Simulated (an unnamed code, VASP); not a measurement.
## AlN: VASP beside the unnamed code

```
Al N
1.0
     3.12108    0.00000    0.00000
    -1.56054    2.70294    0.00000
     0.00000    0.00000   17.50000
Al N
2 2
Direct
  0.33333 0.66667 0.25714
  0.77778 0.22222 0.50286
  0.66667 0.33333 0.25714
  0.44444 0.55556 0.50286
```

Alike in both runs: task single point; functional PBE; dispersion D3(BJ); k mesh 9 × 9 × 1; occupations gaussian, width 0.05 eV; no spin polarisation.

|  | VASP | unnamed code |
| --- | --- | --- |
| version | VASP 6.6.1 | unnamed code |
| potentials or method | VASP PAW PBE potentials, release 64 (Al, N), cutoff 520 eV | scalar-relativistic, plane waves, PAW |
| valence electrons in the cell | 16 | 16 |

```csv
,VASP,unnamed code,unnamed code less VASP
gap on the k mesh at the Fermi level (eV),2.51,2.51,-0.001
least direct gap on the mesh (eV),3.25,3.25,-0.004
rms of the force components (eV/Å),0.044,0.044,0.0000
```

The unnamed code's warnings: xc potential rough in thin density.

Cost of the runs:

|  | VASP | unnamed code |
| --- | --- | --- |
| wall time | not given | 7.8 s |
| run on | 1 core | 1 thread |
| processor | Intel Xeon 6975P-C (Granite Rapids) | Intel Xeon Platinum 8259CL (Skylake/Cascade Lake) |
| launch command | `mpirun -np 1 vasp_std > vasp.out` | `dft run input.yaml --threads 1 --pin off --max-ram 3072MiB --backend cpu --events-out ev --progress --plain --runs-dir out` |

Each run was timed once on a host shared with other jobs, which can slow it. A time includes anything else that the run computed. The unnamed code was a development build. These times show the scale of the cost.
